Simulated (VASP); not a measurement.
# TaAs (I4_1md) in VASP: single point with PBE

Aim: the single point of TaAs with PBE.

Everything below comes from runs of VASP 6.6.1. Logs are shortened: lines on timing, memory, paths and dates and some standing lists are left out, and cuts for length are marked.

**1. The cell of the first run**

The structure is tetragonal, space group I4_1md (No. 109). Conventional cell: a = 3.463 Å, b = 3.463 Å, c = 11.735 Å, α = 90.00°, β = 90.00°, γ = 90.00°. Within 3.5 Å of Ta (site symmetry 2mm) lie 6 As at 2.62 to 2.63 Å and 8 Ta at 3.41 to 3.46 Å. Within 3.5 Å of As (site symmetry 2mm) lie 6 Ta at 2.62 to 2.63 Å and 8 As at 3.41 to 3.46 Å.

**2. Single point, PBE**

The input, INCAR:

```
PREC = Accurate
ENCUT = 520
EDIFF = 1E-6
ISMEAR = 0
SIGMA = 0.1
LREAL = False
LASPH = True
NELM = 60
ALGO = Normal
ISIF = 2
LWAVE = False
LCHARG = False
GGA = PE
NBANDS = 24
```

The input, KPOINTS:

```
regular mesh
0
Gamma
  16 16 16
```

The input, POSCAR:

```
TaAs
1.0
   -1.7314721897      1.7314721897      5.8676126042
    1.7314721897     -1.7314721897      5.8676126042
    1.7314721897      1.7314721897     -5.8676126042
Ta As
2 2
Direct
    0.7491196953      0.7491196953      0.0000000000
    0.4991196953     -0.0008803047      0.5000000000
    0.1668803047      0.1668803047      0.0000000000
    0.9168803047      0.4168803047      0.5000000000
```

Potentials or basis: VASP PAW PBE potentials, release 64 (Ta_pv, As).

Started as:

```
cat potpaw_PBE.64/Ta_pv/POTCAR potpaw_PBE.64/As/POTCAR > POTCAR
mpirun -np 1 vasp_std > vasp.out
```

OUTCAR:

```text
PREC = Accurate
   ENCUT = 520
   EDIFF = 1E-6
   ISMEAR = 0
   LREAL = False
   LASPH = True
   NELM = 60
   ISIF = 2
   GGA = PE

 ion  position               nearest neighbor table
   1  0.749  0.749  0.000-   4 2.62   4 2.62   3 2.63   3 2.63   3 2.63   3 2.63   2 3.41   2 3.41
                             2 3.41   2 3.41
   2  0.499  0.999  0.500-   3 2.62   3 2.62   4 2.63   4 2.63   4 2.63   4 2.63   1 3.41   1 3.41
                             1 3.41   1 3.41
   3  0.167  0.167  0.000-   2 2.62   2 2.62   1 2.63   1 2.63   1 2.63   1 2.63
   4  0.917  0.417  0.500-   1 2.62   1 2.62   2 2.63   2 2.63   2 2.63   2 2.63

  LATTYP: Found a body centered tetragonal cell.
 ALAT       =     3.4629443794
 C/A-ratio  =     3.3887997966

  Lattice vectors:

 A1 = (  -1.7314721897,   1.7314721897,   5.8676126042)
 A2 = (   1.7314721897,  -1.7314721897,   5.8676126042)
 A3 = (   1.7314721897,   1.7314721897,  -5.8676126042)

Analysis of symmetry for initial positions (statically):
=====================================================================
 Subroutine PRICEL returns:
 Original cell was already a primitive cell.

 Routine SETGRP: Setting up the symmetry group for a
 body centered tetragonal supercell.

 Subroutine GETGRP returns: Found  8 space group operations
 (whereof  4 operations were pure point group operations)
 out of a pool of 16 trial point group operations.

The static configuration has the point symmetry C_2v.
 The point group associated with its full space group is C_4v.

Analysis of symmetry for dynamics (positions and initial velocities):
=====================================================================
 Subroutine PRICEL returns:
 Original cell was already a primitive cell.

 Routine SETGRP: Setting up the symmetry group for a
 body centered tetragonal supercell.

 Subroutine GETGRP returns: Found  8 space group operations
 (whereof  4 operations were pure point group operations)
 out of a pool of 16 trial point group operations.

The dynamic configuration has the point symmetry C_2v.
 The point group associated with its full space group is C_4v.

 Subroutine INISYM returns: Found  8 space group operations
 (whereof  4 operations are pure point group operations),
 and found     1 'primitive' translations

----------------------------------------------------------------------------------------

[... 94 lines left out ...]
   ENCUT  =  520.0 eV  38.22 Ry    6.18 a.u.  11.82 11.82 11.82*2*pi/ulx,y,z
   NELM   =     60;   NELMIN=  2; NELMDL= -5     # of ELM steps
   EDIFF  = 0.1E-05   stopping-criterion for ELM
   LREAL  =      F    real-space projection
   EDIFFG = 0.1E-04   stopping-criterion for IOM
   NSW    =      0    number of steps for IOM
   IBRION =     -1    ionic relax: 0-MD 1-quasi-New 2-CG
   NFREE  =      0    steps in history (QN), initial steepest desc. (CG)
   ISIF   =      2    stress and relaxation
   ISYM   =      2    0-nonsym 1-usesym 2-fastsym
   POTIM  = 0.5000    time-step for ionic-motion
   TEBEG  =    0.0;   TEEND  =   0.0 temperature during run
   PSTRESS=    0.0 pullay stress
   NELECT =      32.0000    total number of electrons
   NUPDOWN=      -1.0000    fix difference up-down
   EMIN   =  10.00;   EMAX   =-10.00  energy-range for DOS
   EFERMI =   0.00;   METHOD = LEGACY
   ISMEAR =     0;   SIGMA  =   0.10  broadening in eV -4-tet -1-fermi 0-gaus
   EFERMI_NEDOS =   21; number of points for ismear=-14 and -15
   IALGO  =     38    algorithm
   IMIX   =      4    mixing-type and parameters
     AMIX     =   0.40;   BMIX     =  1.00
     AMIX_MAG =   1.60;   BMIX_MAG =  1.00
  volume/ion in A,a.u.               =      17.59       118.71
  Fermi-wavevector in a.u.,A,eV,Ry     =   1.258947  2.379064 21.564509  1.584947
  Thomas-Fermi vector in A             =   2.392531
   LORBIT       =      0    0 simple, 1 ext, 2 COOP (PROOUT), +10 PAW based schemes
   GGA     = PE    functional components
   LHFCALC =     F    Hartree Fock is set to
   AEXX    =    0.0000 exact exchange contribution
   IVDW    =     0    specifies the selected vdW correction
   LEPSILON=     F    determine dielectric tensor
   LRPA    =     F    only Hartree local field effects (RPA)
 non-spin polarized calculation
 Gauss-broadening in eV      SIGMA  =   0.10
  energy-cutoff  :      520.00
  volume of cell :       70.36
 maximum number of plane-waves:      1930
   NGX = 23   NGY = 23   NGZ = 23

 number of electron      32.0000001 magnetization

 Free energy of the ion-electron system (eV)
  ---------------------------------------------------
  ext. energy  EPLUGINS =         0.00000000
  ---------------------------------------------------
  free energy    TOTEN  =       -35.11766790 eV

  energy without entropy =      -35.11581356  energy(sigma->0) =      -35.11674073

 E-fermi :   6.8692     XC(G=0): -11.8555

 val. band max:        6.8687184500   @ k =  -0.1250  -0.4375   0.1250
 cond. band min:       6.8701667168   @ k =  -0.3125   0.4375   0.3125
 fundamental gap:      0.0014482668
 Fermi energy:         6.8692092846

 k-point     1 :       0.0000    0.0000    0.0000
  band No.  band energies     occupation
      1     -28.1318      2.00000
      2     -28.1014      2.00000
      3     -28.1014      2.00000
      4     -27.9562      2.00000
      5     -27.9562      2.00000
      6     -27.9023      2.00000
[... 637 lines left out ...]
     23      10.7147      0.00000
     24      10.7633      0.00000

 [... further k-points ...]

------------------------ aborting loop because EDIFF is reached ----------------------------------------

  FORCE on cell =-STRESS in cart. coord.  units (eV):
  Direction    XX          YY          ZZ          XY          YZ          ZX
  --------------------------------------------------------------------------------------
  -------------------------------------------------------------------------------------
  Total        0.1986264      0.1986264      0.1519265      0.0000000      0.0000000      0.0000000
  in kB        4.5226711      4.5226711      3.4593277      0.0000000      0.0000000      0.0000000
  external PRESSURE =       4.1682233 kB  Pullay stress =       0.0000000 kB

 VOLUME and BASIS-vectors are now :
 -----------------------------------------------------------------------------
  energy-cutoff  :      520.00
  volume of cell :       70.36
      direct lattice vectors                 reciprocal lattice vectors
    -1.731472190  1.731472190  5.867612604     0.000000000  0.288771603  0.085213533
     1.731472190 -1.731472190  5.867612604     0.288771603  0.000000000  0.085213533
     1.731472190  1.731472190 -5.867612604     0.288771603  0.288771603  0.000000000

 POSITION                                       TOTAL-FORCE (eV/Angst)
 -----------------------------------------------------------------------------------
      0.00000      0.00000      8.79109        -0.000000     -0.000000     -0.000230
      1.73147      0.00000      5.85728         0.000000      0.000000     -0.000230
      0.00000      0.00000      1.95838        -0.000000      0.000000      0.000230
      0.00000      1.73147      4.89218         0.000000     -0.000000      0.000230
 -----------------------------------------------------------------------------------
    total drift:                               -0.000000     -0.000000      0.000139

  FREE ENERGIE OF THE ION-ELECTRON SYSTEM (eV)
  ---------------------------------------------------
  free  energy   TOTEN  =       -35.1176678977 eV

  energy  without entropy=      -35.1158135564  energy(sigma->0) =      -35.11674073
```

stdout:

```text
POSCAR found type information on POSCAR TaAs
 POSCAR found :  2 types and       4 ions
 scaLAPACK will be used
 LDA part: xc-table for (Slater+PW92), standard interpolation
 POSCAR, INCAR and KPOINTS ok, starting setup
 FFT: planning ... GRIDC
 FFT: planning ... GRID_SOFT
 FFT: planning ... GRID
 WAVECAR not read
 entering main loop
```

Wall time 25 min (1 thread of Oxide Virtual Turin-like, shared host); peak memory 0.69 GiB.

Results:

```
Free energy            : -35.1177 eV
Pressure               : 0.4 GPa
Band gap on the k mesh : zero (band 16 reaches 6.92 eV, above the bottom of band 17 at 6.86 eV)
```

Stress tensor (GPa, compression positive):
```
0.45 0.00 0.00
0.00 0.45 0.00
0.00 0.00 0.35
```

Caveat: spin-orbit coupling is left out, which moves the levels of the heavy elements.
